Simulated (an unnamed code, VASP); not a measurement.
**NbTe in VASP and in the unnamed code**

Contents of INCAR:

```
PREC = Accurate ; ENCUT = 600
EDIFF = 1E-6 ; ISMEAR = -1
SIGMA = 0.05 ; LREAL = F
LASPH = T ; NELM = 100
ALGO = Normal ; ISIF = 3
LWAVE = F ; LCHARG = F
GGA = RP ; IVDW = 13
IBRION = 2 ; NSW = 60
EDIFFG = -0.01
```

Contents of KPOINTS:

```
regular mesh
0
Gamma
  8 8 7
```

The input POSCAR:

```
NbTe
1.0
    3.7029743866      0.0000000000      0.0000000000
   -1.8514871933      3.2068698884      0.0000000000
    0.0000000000      0.0000000000      3.6942110000
Te Nb
1 1
Direct
    0.6666666667      0.3333333333      0.0000000000
    0.0000000000      0.0000000000      0.5000000000
```

The input input.yaml:

```yaml
crystal:
  lattice:
    - [3.7029743866, 0.0, 0.0]
    - [-1.8514871933, 3.2068698884, 0.0]
    - [0.0, 0.0, 3.694211]
  atoms:
    - { symbol: Te, position: [0.6666666667, 0.3333333333, 0.0] }
    - { symbol: Nb, position: [0.0, 0.0, 0.5] }
hamiltonian:
  xc: rpbe
  pseudopotentials: { kind: paw }
  dispersion: d4
kpoints:
  mp_grid: { grid: [8, 8, 7] }
scf:
  occupations: { method: fermi_dirac, width: 0.05 }
output:
  forces: true
  stress: true
  eigenvalues: true
relax:
  f_tol: 0.01
  max_steps: 40
  cell: { stress_tol: 0.05 }
```

Alike in both runs: task relaxation of cell and atoms; functional RPBE; dispersion D4; k mesh 8 × 8 × 7; occupations fermi-dirac, width 0.05 eV; no spin polarisation.

|  | VASP | unnamed code |
| --- | --- | --- |
| version | VASP 6.6.1 | unnamed code |
| potentials or method | VASP PAW PBE potentials, release 64 (Te, Nb_sv) | unnamed-code PAW |
| plane-wave cutoff (eV) | 600 | 420 |
| valence electrons in the cell | 19 | 29 |

The unnamed code gave:

| Item | Value |
| --- | --- |
| gap on the k mesh at the Fermi level, each at its own relaxed structure (eV) | none |
| relaxed volume (Å³/atom) | 20.99 |
| relaxed length of the cell vector where the two differ most in proportion (Å) | 3.621 |

Q: Estimate VASP's values.

A: gap on the k mesh at the Fermi level, each at its own relaxed structure (eV): none; relaxed volume (Å³/atom): 20.92; relaxed length of the cell vector where the two differ most in proportion (Å): 3.617.

VASP's potentials were made for PBE, not for RPBE. A gap of «none» marks a metal or a gap that the smearing closes. VASP's potentials hold 19 valence electrons a cell and the unnamed code's 29, so a difference there can come from the potentials and not from the codes.

Spin-orbit coupling is off throughout. Noted on the unnamed code's run: the plane-wave basis is chosen anew once the cell has moved, so the energies of steps on either side of that aren't comparable.

Run times:

|  | VASP | unnamed code |
| --- | --- | --- |
| wall time | not given | 9.6 s |
| run on | 1 core | 2 threads |
| processor | AMD EPYC 9R45 (Zen 5) | Arm Neoverse V2 |
| launch command | `mpirun -np 1 vasp_std > vasp.out` | `dft run input.yaml --threads 2 --pin off --max-ram 5632MiB --backend cpu --events-out ev --progress --plain --runs-dir out` |

Each run was timed once on a host shared with other jobs, which can slow it. The unnamed code's time covers its whole relaxation, of 6 steps. The unnamed code was a development build.
